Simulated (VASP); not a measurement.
# PbSe (Fm-3m) in VASP: single point with PBE0

Aim: the single point of PbSe with PBE0.

Everything below comes from runs of VASP 6.6.1. Logs are shortened: lines on timing, memory, paths and dates and some standing lists are left out, and cuts for length are marked.

### Step 1. The cell of the first run

It takes space group Fm-3m (No. 225, cubic). The conventional cell has a = 6.177 Å, b = 6.177 Å, c = 6.177 Å, α = 90.00°, β = 90.00°, γ = 90.00°. Pb (site symmetry m-3m) has 6 Se at 3.09 Å within 4.1 Å. Within 4.1 Å of Se (site symmetry m-3m) lie 6 Pb at 3.09 Å.

### Step 2. Single point, PBE0

File POSCAR:

```
PbSe
1.0
    0.0000000000      3.0887022193      3.0887022193
    3.0887022193      0.0000000000      3.0887022193
    3.0887022193      3.0887022193      0.0000000000
Pb Se
1 1
Direct
    0.0000000000      0.0000000000      0.0000000000
    0.5000000000      0.5000000000      0.5000000000
```

File INCAR.step1:

```
SYSTEM = PbSe
ALGO = Normal
EDIFF = 1E-5
ENCUT = 520
GGA = PE
ISIF = 2
ISMEAR = 0
LASPH = .TRUE.
LCHARG = .FALSE.
LREAL = .FALSE.
LWAVE = .TRUE.
NBANDS = 17
NELM = 100
PREC = Accurate
SIGMA = 0.01
```

File INCAR.step2:

```
SYSTEM = PbSe
AEXX = 0.25
ALGO = Normal
EDIFF = 1E-6
ENCUT = 520
GGA = PE
ISIF = 2
ISMEAR = 0
ISTART = 1
LASPH = .TRUE.
LCHARG = .FALSE.
LHFCALC = .TRUE.
LREAL = .FALSE.
LWAVE = .FALSE.
NBANDS = 17
NELM = 100
PREC = Accurate
PRECFOCK = Normal
SIGMA = 0.01
```

File KPOINTS:

```
k-points
0
G
  6 6 6
  0 0 0
```

Potentials or basis: VASP PAW PBE potentials, release 64 (Pb_d, Se).

Run with:

```bash
$ cat potpaw_PBE.64/Pb_d/POTCAR potpaw_PBE.64/Se/POTCAR > POTCAR
$ cp INCAR.step1 INCAR
$ mpirun -np 1 vasp_std > vasp.out
$ cp INCAR.step2 INCAR
$ mpirun -np 1 vasp_std > vasp.out
```

OUTCAR:

```text
SYSTEM = PbSe
   AEXX = 0.25
   EDIFF = 1E-6
   ENCUT = 520
   GGA = PE
   ISIF = 2
   ISMEAR = 0
   ISTART = 1
   LASPH = .TRUE.
   LHFCALC = .TRUE.
   LREAL = .FALSE.
   NELM = 100
   PREC = Accurate
   PRECFOCK = Normal

 ion  position               nearest neighbor table
   1  0.000  0.000  0.000-   2 3.09   2 3.09   2 3.09   2 3.09   2 3.09   2 3.09
   2  0.500  0.500  0.500-   1 3.09   1 3.09   1 3.09   1 3.09   1 3.09   1 3.09

  LATTYP: Found a face centered cubic cell.
 ALAT       =     6.1774044386

  Lattice vectors:

 A1 = (   0.0000000000,   3.0887022193,   3.0887022193)
 A2 = (   3.0887022193,   0.0000000000,   3.0887022193)
 A3 = (   3.0887022193,   3.0887022193,   0.0000000000)

Analysis of symmetry for initial positions (statically):
=====================================================================
 Subroutine PRICEL returns:
 Original cell was already a primitive cell.

 Routine SETGRP: Setting up the symmetry group for a
 face centered cubic supercell.

 Subroutine GETGRP returns: Found 48 space group operations
 (whereof 48 operations were pure point group operations)
 out of a pool of 48 trial point group operations.

The static configuration has the point symmetry O_h .

Analysis of symmetry for dynamics (positions and initial velocities):
=====================================================================
 Subroutine PRICEL returns:
 Original cell was already a primitive cell.

 Routine SETGRP: Setting up the symmetry group for a
 face centered cubic supercell.

 Subroutine GETGRP returns: Found 48 space group operations
 (whereof 48 operations were pure point group operations)
 out of a pool of 48 trial point group operations.

The dynamic configuration has the point symmetry O_h .

 Subroutine INISYM returns: Found 48 space group operations
 (whereof 48 operations are pure point group operations),
 and found     1 'primitive' translations

----------------------------------------------------------------------------------------

                                     Primitive cell

  volume of cell :      58.9329

  direct lattice vectors                    reciprocal lattice vectors
     0.000000000  3.088702219  3.088702219    -0.161880286  0.161880286  0.161880286
     3.088702219  0.000000000  3.088702219     0.161880286 -0.161880286  0.161880286
     3.088702219  3.088702219  0.000000000     0.161880286  0.161880286 -0.161880286

  length of vectors
     4.368084569  4.368084569  4.368084569     0.280384881  0.280384881  0.280384881

  position of ions in fractional coordinates (direct lattice)
     0.000000000  0.000000000  0.000000000
     0.500000000  0.500000000  0.500000000

  ion indices of the primitive-cell ions
   primitive index   ion index
                 1           1
                 2           2

----------------------------------------------------------------------------------------

 KPOINTS: k-points

Automatic generation of k-mesh.
 Grid dimensions read from file:
 generate k-points for:    6    6    6

 Generating k-lattice:

  Cartesian coordinates                     Fractional coordinates (reciprocal lattice)
    -0.026980048  0.026980048  0.026980048     0.166666667  0.000000000  0.000000000
     0.026980048 -0.026980048  0.026980048     0.000000000  0.166666667  0.000000000
     0.026980048  0.026980048 -0.026980048     0.000000000  0.000000000  0.166666667

  Length of vectors
     0.046730813  0.046730813  0.046730813

  Shift w.r.t. Gamma in fractional coordinates (k-lattice)
     0.000000000  0.000000000  0.000000000

 Subroutine IBZKPT returns following result:
 ===========================================

 Found     16 irreducible k-points:

 Following reciprocal coordinates:
            Coordinates               Weight
  0.000000  0.000000  0.000000      1.000000
  0.166667  0.000000  0.000000      8.000000
  0.333333  0.000000  0.000000      8.000000
  0.500000  0.000000  0.000000      4.000000
  0.166667  0.166667  0.000000      6.000000
  0.333333  0.166667  0.000000     24.000000
[... 8 lines left out ...]
 -0.333333  0.333333  0.166667     24.000000
 -0.333333  0.500000  0.166667     12.000000
   k-points           NKPTS =     16   k-points in BZ     NKDIM =    216   number of bands    NBANDS=     17
   number of dos      NEDOS =    301   number of ions     NIONS =      2
   total plane-waves  NPLWV =  32768
   dimension x,y,z NGX =    32 NGY =   32 NGZ =   32
   dimension x,y,z NGXF=    64 NGYF=   64 NGZF=   64
   ions per type =               1   1
   NGX,Y,Z   is equivalent  to a cutoff of  12.18, 12.18, 12.18 a.u.
   NGXF,Y,Z  is equivalent  to a cutoff of  24.36, 24.36, 24.36 a.u.
 SYSTEM =  PbSe
   PREC   = accura    normal or accurate (medium, high low for compatibility)
   ISTART =      1    job   : 0-new  1-cont  2-samecut
   ICHARG =      0    charge: 1-file 2-atom 10-const
   ISPIN  =      1    spin polarized calculation?
   LNONCOLLINEAR =      F non collinear calculations
   LSORBIT =      F    spin-orbit coupling
   LASPH  =      T    aspherical Exc in radial PAW
   ENCUT  =  520.0 eV  38.22 Ry    6.18 a.u.   8.12  8.12  8.12*2*pi/ulx,y,z
   NELM   =    100;   NELMIN=  2; NELMDL=  0     # of ELM steps
   EDIFF  = 0.1E-05   stopping-criterion for ELM
   LREAL  =      F    real-space projection
   EDIFFG = 0.1E-04   stopping-criterion for IOM
   NSW    =      0    number of steps for IOM
   IBRION =     -1    ionic relax: 0-MD 1-quasi-New 2-CG
   NFREE  =      0    steps in history (QN), initial steepest desc. (CG)
   ISIF   =      2    stress and relaxation
   ISYM   =      3    0-nonsym 1-usesym 2-fastsym
   POTIM  = 0.5000    time-step for ionic-motion
   TEBEG  =    0.0;   TEEND  =   0.0 temperature during run
   PSTRESS=    0.0 pullay stress
   NELECT =      20.0000    total number of electrons
   NUPDOWN=      -1.0000    fix difference up-down
   EMIN   =  10.00;   EMAX   =-10.00  energy-range for DOS
   EFERMI =   0.00;   METHOD = LEGACY
   ISMEAR =     0;   SIGMA  =   0.01  broadening in eV -4-tet -1-fermi 0-gaus
   EFERMI_NEDOS =   21; number of points for ismear=-14 and -15
   IALGO  =     38    algorithm
   IMIX   =      1    mixing-type and parameters
     AMIX     =   0.40;   BMIX     =  1.00
     AMIX_MAG =   1.60;   BMIX_MAG =  1.00
  volume/ion in A,a.u.               =      29.47       198.85
  Fermi-wavevector in a.u.,A,eV,Ry     =   1.141911  2.157898 17.741452  1.303960
  Thomas-Fermi vector in A             =   2.278610
   LORBIT       =      0    0 simple, 1 ext, 2 COOP (PROOUT), +10 PAW based schemes
   GGA     = PE    functional components
   LHFCALC =     T    Hartree Fock is set to
   PRECFOCK=normal    Normal, Fast or Accurate (Low or Medium for compatibility)
   ENCUT4O =  -1.0   cutoff for four orbital integrals eV
   NKREDX  =     1    reduce k-point grid by
   NKREDY  =     1    reduce k-point grid by
   NKREDZ  =     1    reduce k-point grid by
   AEXX    =    0.2500 exact exchange contribution
   HFSCREEN=    0.0000 screening length (either q_TF or 0.3 A-1)
   HFSCREENC=   0.0000 screening length for correlation (either q_TF or 0.3 A-1)
   ENCUTFOCK=  -1.0 apply spherical cutoff to Coloumb kernel
   IVDW    =     0    specifies the selected vdW correction
   LEPSILON=     F    determine dielectric tensor
   LRPA    =     F    only Hartree local field effects (RPA)
 non-spin polarized calculation
 Gauss-broadening in eV      SIGMA  =   0.01
  energy-cutoff  :      520.00
  volume of cell :       58.93
 maximum number of plane-waves:      1600
  NGX = 28; NGY = 28; NGZ = 28

 number of electron      19.9999993 magnetization

 Free energy of the ion-electron system (eV)
  ---------------------------------------------------
  ext. energy  EPLUGINS =         0.00000000
  ---------------------------------------------------
  free energy    TOTEN  =       -10.74340914 eV

  energy without entropy =      -10.74340914  energy(sigma->0) =      -10.74340914

 E-fermi :   4.2292     XC(G=0):  -7.4450

 val. band max:        4.1244344506   @ k =   0.5000   0.0000   0.0000
 cond. band min:       5.5134632283   @ k =   0.5000   0.0000   0.0000
 fundamental gap:      1.3890287777
 Fermi energy:         4.2291646005

 k-point     1 :       0.0000    0.0000    0.0000
  band No.  band energies     occupation
      1     -14.5584      2.00000
      2     -14.5584      2.00000
      3     -14.5533      2.00000
      4     -14.5533      2.00000
      5     -14.5533      2.00000
      6     -10.7651      2.00000
[... 9 lines left out ...]
     16      12.0199      0.00000
     17      13.7353      0.00000

 k-point     2 :       0.1667    0.0000    0.0000
  band No.  band energies     occupation
      1     -14.5641      2.00000
      2     -14.5641      2.00000
      3     -14.5525      2.00000
      4     -14.5465      2.00000
      5     -14.5465      2.00000
      6     -10.5465      2.00000
[... 9 lines left out ...]
     16      12.6317      0.00000
     17      15.4282      0.00000

 k-point     3 :       0.3333    0.0000    0.0000
  band No.  band energies     occupation
      1     -14.5768      2.00000
      2     -14.5768      2.00000
      3     -14.5515      2.00000
      4     -14.5320      2.00000
      5     -14.5320      2.00000
      6     -10.0076      2.00000
[... 9 lines left out ...]
     16      14.1662      0.00000
     17      17.4306      0.00000

 k-point     4 :       0.5000    0.0000    0.0000
  band No.  band energies     occupation
      1     -14.5832      2.00000
      2     -14.5832      2.00000
      3     -14.5511      2.00000
      4     -14.5247      2.00000
      5     -14.5247      2.00000
      6      -9.6501      2.00000
[... 9 lines left out ...]
     16      15.8929      0.00000
     17      15.8929      0.00000

 k-point     5 :       0.1667    0.1667    0.0000
  band No.  band energies     occupation
      1     -14.5779      2.00000
      2     -14.5574      2.00000
      3     -14.5542      2.00000
      4     -14.5438      2.00000
      5     -14.5438      2.00000
      6     -10.4692      2.00000
[... 9 lines left out ...]
     16      13.7188      0.00000
     17      14.4488      0.00000

 k-point     6 :       0.3333    0.1667    0.0000
  band No.  band energies     occupation
      1     -14.5982      2.00000
      2     -14.5602      2.00000
      3     -14.5564      2.00000
      4     -14.5354      2.00000
      5     -14.5299      2.00000
      6     -10.0254      2.00000
[... 9 lines left out ...]
     16      15.1044      0.00000
     17      16.4934      0.00000

 k-point     7 :       0.5000    0.1667    0.0000
  band No.  band energies     occupation
      1     -14.6048      2.00000
      2     -14.5720      2.00000
      3     -14.5491      2.00000
      4     -14.5315      2.00000
      5     -14.5228      2.00000
      6      -9.5655      2.00000
[... 9 lines left out ...]
     16      16.1269      0.00000
     17      16.4424      0.00000

 k-point     8 :      -0.3333    0.1667    0.0000
  band No.  band energies     occupation
      1     -14.5921      2.00000
      2     -14.5773      2.00000
      3     -14.5466      2.00000
      4     -14.5314      2.00000
      5     -14.5303      2.00000
      6      -9.6884      2.00000
[... 9 lines left out ...]
     16      15.3227      0.00000
     17      16.7558      0.00000
[... 43 lines left out ...]
      1     -14.6532      2.00000
      2     -14.5619      2.00000
      3     -14.5508      2.00000
      4     -14.5214      2.00000
      5     -14.5178      2.00000
      6      -9.3782      2.00000
[... 9 lines left out ...]
     16      16.9281      0.00000
     17      17.6315      0.00000

 k-point    12 :      -0.3333    0.3333    0.0000
  band No.  band energies     occupation
      1     -14.6293      2.00000
      2     -14.5646      2.00000
      3     -14.5470      2.00000
      4     -14.5316      2.00000
      5     -14.5229      2.00000
      6      -9.3503      2.00000
[... 9 lines left out ...]
     16      15.0868      0.00000
     17      17.2068      0.00000

 k-point    13 :       0.5000    0.5000    0.0000
  band No.  band energies     occupation
      1     -14.6780      2.00000
      2     -14.5696      2.00000
      3     -14.5416      2.00000
      4     -14.5137      2.00000
      5     -14.5137      2.00000
      6      -9.2739      2.00000
[... 9 lines left out ...]
     16      17.2146      0.00000
     17      18.4341      0.00000

 k-point    14 :       0.5000    0.3333    0.1667
  band No.  band energies     occupation
      1     -14.6206      2.00000
      2     -14.5624      2.00000
      3     -14.5538      2.00000
      4     -14.5292      2.00000
      5     -14.5245      2.00000
      6      -9.5999      2.00000
[... 9 lines left out ...]
     16      15.9199      0.00000
     17      16.2394      0.00000

 k-point    15 :      -0.3333    0.3333    0.1667
  band No.  band energies     occupation
      1     -14.6285      2.00000
      2     -14.5665      2.00000
      3     -14.5427      2.00000
      4     -14.5390      2.00000
      5     -14.5187      2.00000
      6      -9.3501      2.00000
[... 9 lines left out ...]
     16      17.1225      0.00000
     17      17.1245      0.00000

 k-point    16 :      -0.3333    0.5000    0.1667
  band No.  band energies     occupation
      1     -14.6541      2.00000
      2     -14.5562      2.00000
      3     -14.5551      2.00000
      4     -14.5283      2.00000
      5     -14.5137      2.00000
      6      -9.2506      2.00000
[... 9 lines left out ...]
     16      17.3394      0.00000
     17      18.4586      0.00000

------------------------ aborting loop because EDIFF is reached ----------------------------------------

  FORCE on cell =-STRESS in cart. coord.  units (eV):
  Direction    XX          YY          ZZ          XY          YZ          ZX
  --------------------------------------------------------------------------------------
  -------------------------------------------------------------------------------------
  Total       -0.1022637     -0.1022637     -0.1022637      0.0000000      0.0000000     -0.0000000
  in kB       -2.7801872     -2.7801872     -2.7801872      0.0000000      0.0000000     -0.0000000
  external PRESSURE =      -2.7801872 kB  Pullay stress =       0.0000000 kB

 VOLUME and BASIS-vectors are now :
 -----------------------------------------------------------------------------
  energy-cutoff  :      520.00
  volume of cell :       58.93
      direct lattice vectors                 reciprocal lattice vectors
     0.000000000  3.088702219  3.088702219    -0.161880286  0.161880286  0.161880286
     3.088702219  0.000000000  3.088702219     0.161880286 -0.161880286  0.161880286
     3.088702219  3.088702219  0.000000000     0.161880286  0.161880286 -0.161880286

 POSITION                                       TOTAL-FORCE (eV/Angst)
 -----------------------------------------------------------------------------------
      0.00000      0.00000      0.00000         0.000000      0.000000      0.000000
      3.08870      3.08870      3.08870        -0.000000     -0.000000     -0.000000
 -----------------------------------------------------------------------------------
    total drift:                               -0.000000     -0.000000     -0.000000

  FREE ENERGIE OF THE ION-ELECTRON SYSTEM (eV)
  ---------------------------------------------------
  free  energy   TOTEN  =       -10.7434091449 eV

  energy  without entropy=      -10.7434091449  energy(sigma->0) =      -10.74340914
```

Run time: 1.9 h. Hardware: 1 thread of Oxide Virtual Turin-like, shared host; peak memory 0.19 GiB.

What came out:

```yaml
Free_energy: -10.7434 eV
Pressure: -0.3 GPa
Band_gap_on_the_k_mesh: 1.39 eV
```

Caveat: the PAW data sets were made with another functional, which shifts forces and pressure a little; spin-orbit coupling is left out, which moves the levels of the heavy elements. A k mesh can miss the band edges.
